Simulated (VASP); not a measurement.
**Ta3AlN4: relaxation of cell and atoms with PBE**

The system is Ta3AlN4.

```
Ta Al N
1.0
     3.08255    0.00000    0.00000
     0.00000    3.08255    0.00000
     0.00000    0.00000    8.73662
Ta Al N
3 1 4
Cartesian
  0.0000 0.0000 6.6104
  1.5413 1.5413 0.0000
  0.0000 0.0000 2.1262
  1.5413 1.5413 4.3683
  0.0000 0.0000 0.0000
  1.5413 1.5413 2.3819
  0.0000 0.0000 4.3683
  1.5413 1.5413 6.3547
```

| Property | Result |
| --- | --- |
| Program | VASP 6.6.1 |
| Task | relaxation of cell and atoms |
| Functional | PBE |
| Potentials or basis | VASP PAW PBE potentials, release 64 (Ta_pv, Al, N) |
| Cutoff | 600 eV |
| k mesh | 12 × 12 × 4 |
| Occupations | gaussian, width 0.1 eV |
| Spin | no spin polarisation |
| Dipole correction | no |
| Further INCAR settings | ALGO = Normal; EDIFF = 1e-07; IBRION = 2; EDIFFG = -0.01; NSW = 100; ISIF = 3 |

* Relaxed volume: 10.39 Å³/atom
* Relaxed cell: a = 3.083 Å, b = 3.083 Å, c = 8.746 Å, α = 90.00°, β = 90.00°, γ = 90.00°
* Space group after relaxing (to 0.1 Å): P4/mmm (No. 123)
* Energy gained by relaxing: 0.8 meV/atom
* Ionic steps: 7
* Pressure after relaxing: 0.0 GPa
* Largest force after relaxing: 0.010 eV/Å
* Band gap on the k mesh: zero (bands 28 and 29 overlap by 2.87 eV)

Forces on the atoms (eV/Å):
```
Ta   0.000  0.000  0.010
Ta   0.000  0.000  0.000
Ta   0.000  0.000 -0.010
Al   0.000  0.000  0.000
N    0.000  0.000  0.000
N    0.000  0.000 -0.006
N    0.000  0.000  0.000
N    0.000  0.000  0.006
```

Stress tensor (GPa, compression positive):
```
-0.02  0.00  0.00
 0.00 -0.02  0.00
 0.00  0.00  0.07
```

The path:
| step | energy change (eV) | largest force (eV/Å) | pressure (GPa) | volume (Å³) |
| --- | --- | --- | --- | --- |
| 1 | 0.0000 | 0.2639 | 0.51 | 83.02 |
| 2 | -0.0048 | 0.0615 | -1.07 | 83.41 |
| 3 | -0.0054 | 0.0733 | -0.70 | 83.32 |
| 4 | -0.0054 | 0.0536 | 0.89 | 82.88 |
| 5 | -0.0061 | 0.0294 | 0.09 | 83.09 |
| 6 | -0.0063 | 0.0110 | 0.02 | 83.11 |
| 7 | -0.0063 | 0.0097 | 0.01 | 83.12 |

Final structure:
```
Ta Al N
1.0
     3.08274    0.00000    0.00000
     0.00000    3.08274    0.00000
     0.00000    0.00000    8.74605
Ta Al N
3 1 4
Cartesian
  0.0000 0.0000 6.6067
  1.5414 1.5414 0.0000
  0.0000 0.0000 2.1394
  1.5414 1.5414 4.3730
  0.0000 0.0000 0.0000
  1.5414 1.5414 2.3711
  0.0000 0.0000 4.3730
  1.5414 1.5414 6.3750
```

Levels at points of the mesh, in eV from the Fermi level:
```
           k point  band 24  band 25  band 26  band 27  band 28  band 29  band 30  band 31  band 32  band 33
(0.00, 0.00, 0.00)    -3.97    -3.28    -3.17    -3.17    -2.69    -1.47    -1.47     0.40     0.45     1.21
(0.50, 0.00, 0.00)    -5.15    -3.77     0.31     0.71     0.90     1.03     1.17     1.69     2.04     2.28
(0.50, 0.50, 0.00)    -4.86    -4.46    -4.46    -3.89     0.25     0.25     1.20     2.40     2.40     2.63
(0.00, 0.00, 0.50)    -4.14    -4.04    -3.49    -3.49    -2.61    -0.90    -0.90     0.46     1.27     1.40
(0.50, 0.00, 0.50)    -4.89    -3.82     0.06     0.33     1.01     1.44     1.50     1.56     1.77     1.88
(0.50, 0.50, 0.50)    -5.55    -5.06    -3.52    -3.52    -0.70    -0.70     2.54     2.77     3.26     3.26
```

Run time: 23 min on 1 thread of Intel(R) Xeon(R) Platinum 8259CL CPU @ 2.50GHz (Skylake/Cascade Lake) (shared host), peak memory 0.4 GiB.

Caveat: spin-orbit coupling is left out, which moves the levels of the heavy elements.
